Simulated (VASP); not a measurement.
# GaP (F-43m) in VASP: a series of runs

Runs on GaP. Level: PBE. Tasks: single point.

Program: VASP 6.6.1. These are calculated values, not measurements. Logs are shortened: lines on timing, memory, paths and dates and some standing lists are left out, and cuts for length are marked.

**What was measured.**

“Stacking defects in GaP nanowires: Electronic structure and optical properties”, 2018, arxiv:1810.01194 quotes, for a bulk crystal of GaP at 10 K: band gap 2.34 eV (indirect).

The runs below are set against these values where they give the same quantity.

## Step 1: The cell of the first run

It takes space group F-43m (No. 216, cubic). Conventional cell: a = 5.451 Å, b = 5.451 Å, c = 5.451 Å, α = 90.00°, β = 90.00°, γ = 90.00°. Within 3.1 Å of Ga (site symmetry -43m) lie 4 P at 2.36 Å. Within 3.1 Å of P (site symmetry -43m) lie 4 Ga at 2.36 Å.

## Step 2: Single point, PBE

INCAR reads:

```
SYSTEM = GaP
  PREC = Accurate
  ENCUT = 500
  EDIFF = 1E-6
  ISMEAR = 0
  SIGMA = 0.01
  LREAL = .False.
  LASPH = .True.
  NELM = 120
  ALGO = Normal
  ISIF = 2
  LWAVE = .False.
  LCHARG = .True.
  GGA = PE
  LELF = .True.
  LVHAR = .True.
  NBANDS = 16
  GGA_COMPAT = .False.
```

KPOINTS reads:

```
regular mesh
0
Gamma
  6 6 6
  0 0 0
```

POSCAR reads:

```
GaP
1.0
    0.0000000000      2.7254101930      2.7254101930
    2.7254101930      0.0000000000      2.7254101930
    2.7254101930      2.7254101930      0.0000000000
Ga P
1 1
Direct
    0.0000000000      0.0000000000      0.0000000000
    0.2500000000      0.2500000000      0.2500000000
```

Potentials or basis: VASP PAW PBE potentials, release 64 (Ga_d, P).

Launch:

```
cat potpaw_PBE.64/Ga_d/POTCAR potpaw_PBE.64/P/POTCAR > POTCAR
mpirun -np 1 vasp_std > vasp.out
```

OUTCAR:

```text
SYSTEM = GaP
   PREC = Accurate
   ENCUT = 500
   EDIFF = 1E-6
   ISMEAR = 0
   LREAL = .False.
   LASPH = .True.
   NELM = 120
   ISIF = 2
   GGA = PE

 ion  position               nearest neighbor table
   1  0.000  0.000  0.000-   2 2.36   2 2.36   2 2.36   2 2.36
   2  0.250  0.250  0.250-   1 2.36   1 2.36   1 2.36   1 2.36

  LATTYP: Found a face centered cubic cell.
 ALAT       =     5.4508203860

  Lattice vectors:

 A1 = (   0.0000000000,   2.7254101930,   2.7254101930)
 A2 = (   2.7254101930,   0.0000000000,   2.7254101930)
 A3 = (   2.7254101930,   2.7254101930,   0.0000000000)

Analysis of symmetry for initial positions (statically):
=====================================================================
 Subroutine PRICEL returns:
 Original cell was already a primitive cell.

 Routine SETGRP: Setting up the symmetry group for a
 face centered cubic supercell.

 Subroutine GETGRP returns: Found 24 space group operations
 (whereof 24 operations were pure point group operations)
 out of a pool of 48 trial point group operations.

The static configuration has the point symmetry T_d .

Analysis of symmetry for dynamics (positions and initial velocities):
=====================================================================
 Subroutine PRICEL returns:
 Original cell was already a primitive cell.

 Routine SETGRP: Setting up the symmetry group for a
 face centered cubic supercell.

 Subroutine GETGRP returns: Found 24 space group operations
 (whereof 24 operations were pure point group operations)
 out of a pool of 48 trial point group operations.

The dynamic configuration has the point symmetry T_d .

 Subroutine INISYM returns: Found 24 space group operations
 (whereof 24 operations are pure point group operations),
 and found     1 'primitive' translations

----------------------------------------------------------------------------------------

                                     Primitive cell

  volume of cell :      40.4879

  direct lattice vectors                    reciprocal lattice vectors
     0.000000000  2.725410193  2.725410193    -0.183458623  0.183458623  0.183458623
     2.725410193  0.000000000  2.725410193     0.183458623 -0.183458623  0.183458623
     2.725410193  2.725410193  0.000000000     0.183458623  0.183458623 -0.183458623

  length of vectors
     3.854312058  3.854312058  3.854312058     0.317759655  0.317759655  0.317759655

  position of ions in fractional coordinates (direct lattice)
     0.000000000  0.000000000  0.000000000
     0.250000000  0.250000000  0.250000000

  ion indices of the primitive-cell ions
   primitive index   ion index
                 1           1
                 2           2

----------------------------------------------------------------------------------------

 KPOINTS: regular mesh

Automatic generation of k-mesh.
 Grid dimensions read from file:
 generate k-points for:    6    6    6

 Generating k-lattice:

  Cartesian coordinates                     Fractional coordinates (reciprocal lattice)
    -0.030576437  0.030576437  0.030576437     0.166666667  0.000000000  0.000000000
     0.030576437 -0.030576437  0.030576437     0.000000000  0.166666667  0.000000000
     0.030576437  0.030576437 -0.030576437     0.000000000  0.000000000  0.166666667

  Length of vectors
     0.052959943  0.052959943  0.052959943

  Shift w.r.t. Gamma in fractional coordinates (k-lattice)
     0.000000000  0.000000000  0.000000000

 Subroutine IBZKPT returns following result:
 ===========================================

 Found     16 irreducible k-points:

 Following reciprocal coordinates:
            Coordinates               Weight
  0.000000  0.000000  0.000000      1.000000
  0.166667  0.000000  0.000000      8.000000
  0.333333  0.000000  0.000000      8.000000
  0.500000  0.000000  0.000000      4.000000
  0.166667  0.166667  0.000000      6.000000
  0.333333  0.166667  0.000000     24.000000
[... 8 lines left out ...]
 -0.333333  0.333333  0.166667     24.000000
 -0.333333  0.500000  0.166667     12.000000
   k-points           NKPTS =     16   k-points in BZ     NKDIM =     16   number of bands    NBANDS=     16
   number of dos      NEDOS =    301   number of ions     NIONS =      2
   total plane-waves  NPLWV =  21952
   dimension x,y,z NGX =    28 NGY =   28 NGZ =   28
   dimension x,y,z NGXF=    56 NGYF=   56 NGZF=   56
   ions per type =               1   1
   NGX,Y,Z   is equivalent  to a cutoff of  12.08, 12.08, 12.08 a.u.
   NGXF,Y,Z  is equivalent  to a cutoff of  24.15, 24.15, 24.15 a.u.
 SYSTEM =  GaP
   PREC   = accura    normal or accurate (medium, high low for compatibility)
   ISTART =      0    job   : 0-new  1-cont  2-samecut
   ICHARG =      2    charge: 1-file 2-atom 10-const
   ISPIN  =      1    spin polarized calculation?
   LNONCOLLINEAR =      F non collinear calculations
   LSORBIT =      F    spin-orbit coupling
   LASPH  =      T    aspherical Exc in radial PAW
   ENCUT  =  500.0 eV  36.75 Ry    6.06 a.u.   7.03  7.03  7.03*2*pi/ulx,y,z
   NELM   =    120;   NELMIN=  2; NELMDL= -5     # of ELM steps
   EDIFF  = 0.1E-05   stopping-criterion for ELM
   LREAL  =      F    real-space projection
[... 7 lines left out ...]
   TEBEG  =    0.0;   TEEND  =   0.0 temperature during run
   PSTRESS=    0.0 pullay stress
   NELECT =      18.0000    total number of electrons
   NUPDOWN=      -1.0000    fix difference up-down
   EMIN   =  10.00;   EMAX   =-10.00  energy-range for DOS
   EFERMI =   0.00;   METHOD = LEGACY
   ISMEAR =     0;   SIGMA  =   0.01  broadening in eV -4-tet -1-fermi 0-gaus
   EFERMI_NEDOS =   21; number of points for ismear=-14 and -15
   IALGO  =     38    algorithm
   IMIX   =      4    mixing-type and parameters
     AMIX     =   0.40;   BMIX     =  1.00
     AMIX_MAG =   1.60;   BMIX_MAG =  1.00
  volume/ion in A,a.u.               =      20.24       136.61
  Fermi-wavevector in a.u.,A,eV,Ry     =   1.249464  2.361145 21.240880  1.561161
  Thomas-Fermi vector in A             =   2.383503
   LORBIT       =      0    0 simple, 1 ext, 2 COOP (PROOUT), +10 PAW based schemes
   GGA     = PE    functional components
   LHFCALC =     F    Hartree Fock is set to
   AEXX    =    0.0000 exact exchange contribution
   IVDW    =     0    specifies the selected vdW correction
   LEPSILON=     F    determine dielectric tensor
   LRPA    =     F    only Hartree local field effects (RPA)
 non-spin polarized calculation
 Gauss-broadening in eV      SIGMA  =   0.01
  energy-cutoff  :      500.00
  volume of cell :       40.49
 maximum number of plane-waves:      1056
   NGX = 13   NGY = 13   NGZ = 13

 number of electron      18.0000016 magnetization

 Free energy of the ion-electron system (eV)
  ---------------------------------------------------
  ext. energy  EPLUGINS =         0.00000000
  ---------------------------------------------------
  free energy    TOTEN  =        -9.10238191 eV

  energy without entropy =       -9.10238191  energy(sigma->0) =       -9.10238191

 E-fermi :   4.7643     XC(G=0):  -9.8293

 val. band max:        4.6569761298   @ k =   0.0000   0.0000   0.0000
 cond. band min:       6.3083270637   @ k =   0.5000   0.5000   0.0000
 fundamental gap:      1.6513509340
 Fermi energy:         4.7643431306

 k-point     1 :       0.0000    0.0000    0.0000
  band No.  band energies     occupation
      1      -9.9007      2.00000
      2      -9.9007      2.00000
      3      -9.9007      2.00000
      4      -9.8013      2.00000
      5      -9.8013      2.00000
      6      -7.8347      2.00000
[... 8 lines left out ...]
     15      14.4408      0.00000
     16      14.4408      0.00000

 k-point     2 :       0.1667    0.0000    0.0000
  band No.  band energies     occupation
      1      -9.9235      2.00000
      2      -9.8929      2.00000
      3      -9.8929      2.00000
      4      -9.8011      2.00000
      5      -9.8011      2.00000
      6      -7.4786      2.00000
[... 8 lines left out ...]
     15      13.6220      0.00000
     16      14.7110      0.00000

 k-point     3 :       0.3333    0.0000    0.0000
  band No.  band energies     occupation
      1      -9.9637      2.00000
      2      -9.8803      2.00000
      3      -9.8803      2.00000
      4      -9.7976      2.00000
      5      -9.7976      2.00000
      6      -6.5316      2.00000
[... 8 lines left out ...]
     15      14.3013      0.00000
     16      14.3558      0.00000

 k-point     4 :       0.5000    0.0000    0.0000
  band No.  band energies     occupation
      1      -9.9820      2.00000
      2      -9.8760      2.00000
      3      -9.8760      2.00000
      4      -9.7939      2.00000
      5      -9.7939      2.00000
      6      -5.7685      2.00000
[... 8 lines left out ...]
     15      16.3412      0.00000
     16      16.3412      0.00000

 k-point     5 :       0.1667    0.1667    0.0000
  band No.  band energies     occupation
      1      -9.9373      2.00000
      2      -9.8850      2.00000
      3      -9.8850      2.00000
      4      -9.8086      2.00000
      5      -9.7958      2.00000
      6      -7.3604      2.00000
[... 8 lines left out ...]
     15      14.8727      0.00000
     16      15.5237      0.00000

 k-point     6 :       0.3333    0.1667    0.0000
  band No.  band energies     occupation
      1      -9.9677      2.00000
      2      -9.8740      2.00000
      3      -9.8706      2.00000
      4      -9.8122      2.00000
      5      -9.7914      2.00000
      6      -6.5986      2.00000
[... 8 lines left out ...]
     15      15.3877      0.00000
     16      16.3102      0.00000
[... 115 lines left out ...]
 k-point    13 :       0.5000    0.5000    0.0000
  band No.  band energies     occupation
      1     -10.0179      2.00000
      2      -9.8369      2.00000
      3      -9.8356      2.00000
      4      -9.8356      2.00000
      5      -9.7795      2.00000
      6      -4.8685      2.00000
[... 8 lines left out ...]
     15      17.0526      0.00000
     16      17.6534      0.00000

 k-point    14 :       0.5000    0.3333    0.1667
  band No.  band energies     occupation
      1      -9.9871      2.00000
      2      -9.8664      2.00000
      3      -9.8553      2.00000
      4      -9.8153      2.00000
      5      -9.7904      2.00000
      6      -5.7558      2.00000
[... 8 lines left out ...]
     15      16.4751      0.00000
     16      17.9250      0.00000

 k-point    15 :      -0.3333    0.3333    0.1667
  band No.  band energies     occupation
      1      -9.9932      2.00000
      2      -9.8664      2.00000
      3      -9.8486      2.00000
      4      -9.8120      2.00000
      5      -9.7935      2.00000
      6      -5.1040      2.00000
[... 8 lines left out ...]
     15      17.1286      0.00000
     16      17.4341      0.00000

 k-point    16 :      -0.3333    0.5000    0.1667
  band No.  band energies     occupation
      1     -10.0041      2.00000
      2      -9.8551      2.00000
      3      -9.8407      2.00000
      4      -9.8217      2.00000
      5      -9.7881      2.00000
      6      -4.8000      2.00000
[... 8 lines left out ...]
     15      16.5601      0.00000
     16      18.2604      0.00000

------------------------ aborting loop because EDIFF is reached ----------------------------------------

  FORCE on cell =-STRESS in cart. coord.  units (eV):
  Direction    XX          YY          ZZ          XY          YZ          ZX
  --------------------------------------------------------------------------------------
  -------------------------------------------------------------------------------------
  Total        0.6127073      0.6127073      0.6127073     -0.0000000      0.0000000      0.0000000
  in kB       24.2458829     24.2458829     24.2458829     -0.0000000      0.0000000      0.0000000
  external PRESSURE =      24.2458829 kB  Pullay stress =       0.0000000 kB

 VOLUME and BASIS-vectors are now :
 -----------------------------------------------------------------------------
  energy-cutoff  :      500.00
  volume of cell :       40.49
      direct lattice vectors                 reciprocal lattice vectors
     0.000000000  2.725410193  2.725410193    -0.183458623  0.183458623  0.183458623
     2.725410193  0.000000000  2.725410193     0.183458623 -0.183458623  0.183458623
     2.725410193  2.725410193  0.000000000     0.183458623  0.183458623 -0.183458623

 POSITION                                       TOTAL-FORCE (eV/Angst)
 -----------------------------------------------------------------------------------
      0.00000      0.00000      0.00000         0.000000      0.000000      0.000000
      1.36271      1.36271      1.36271        -0.000000     -0.000000     -0.000000
 -----------------------------------------------------------------------------------
    total drift:                                0.000001      0.000001      0.000001

  FREE ENERGIE OF THE ION-ELECTRON SYSTEM (eV)
  ---------------------------------------------------
  free  energy   TOTEN  =        -9.1023819124 eV

  energy  without entropy=       -9.1023819124  energy(sigma->0) =       -9.10238191
```

Run time: 21 s. Hardware: 1 thread of Intel Xeon 8259CL, shared host; peak memory 0.15 GiB.

What came out:

```yaml
Free_energy: -9.1024 eV
Pressure: 2.4 GPa
Band_gap_on_the_k_mesh: 1.65 eV, indirect (least direct gap 1.82 eV)
```

Levels at points of the mesh, in eV from the valence-band top:
```tsv
k point	band 5	band 6	band 7	band 8	band 9	band 10	band 11	band 12	band 13	band 14
(0.00, 0.00, 0.00)	-14.46	-12.49	0.00	0.00	0.00	1.82	3.89	3.89	3.89	8.80
(0.50, 0.00, 0.00)	-14.45	-10.43	-6.63	-1.12	-1.12	1.67	4.72	4.72	8.28	10.89
(0.50, 0.50, 0.00)	-14.44	-9.53	-6.76	-2.68	-2.68	1.65	1.82	10.59	10.59	11.20
```

## Step 3: Single point, PBE

INCAR reads:

```
PREC     = Accurate       # precision mode
ENCUT    = 500            # plane-wave cutoff, eV
EDIFF    = 1E-6           # SCF threshold, eV
ISMEAR   = 0              # smearing method
SIGMA    = 0.01           # smearing width, eV
LREAL    = False          # projectors in reciprocal space
LASPH    = True           # aspherical terms in the spheres
NELM     = 120            # most SCF steps
ALGO     = Normal         # electronic algorithm
ISIF     = 2              # what is computed and relaxed
LWAVE    = False          # write WAVECAR
LCHARG   = False          # write CHGCAR
GGA      = PE             # functional
NBANDS   = 16             # bands
GGA_COMPAT= False
```

KPOINTS reads:

```
Automatic mesh
0
Gamma
  6 6 6
```

POSCAR is that of step 2.

Potentials or basis: VASP PAW PBE potentials, release 64 (Ga_d, P).

Launch:

```
cat potpaw_PBE.64/Ga_d/POTCAR potpaw_PBE.64/P/POTCAR > POTCAR
mpirun -np 1 vasp_std > vasp.out
```

It took 24 s on 1 thread of Intel Xeon 8259CL, shared host; peak memory 0.15 GiB.

It converged, with:

| Property | Result |
| --- | --- |
| Free energy | -9.1024 eV |
| Pressure | 2.4 GPa |
| Band gap on the k mesh | 1.65 eV, indirect (least direct gap 1.82 eV) |

Levels at points of the mesh, in eV from the valence-band top:
```csv
k point,band 5,band 6,band 7,band 8,band 9,band 10,band 11,band 12,band 13,band 14
"(0.00, 0.00, 0.00)",-14.46,-12.49,0.00,0.00,0.00,1.82,3.89,3.89,3.89,8.80
"(0.50, 0.00, 0.00)",-14.45,-10.43,-6.63,-1.12,-1.12,1.67,4.72,4.72,8.28,10.89
"(0.50, 0.50, 0.00)",-14.44,-9.53,-6.76,-2.68,-2.68,1.65,1.82,10.59,10.59,11.20
```

(Part 1 of 2 ends here.)
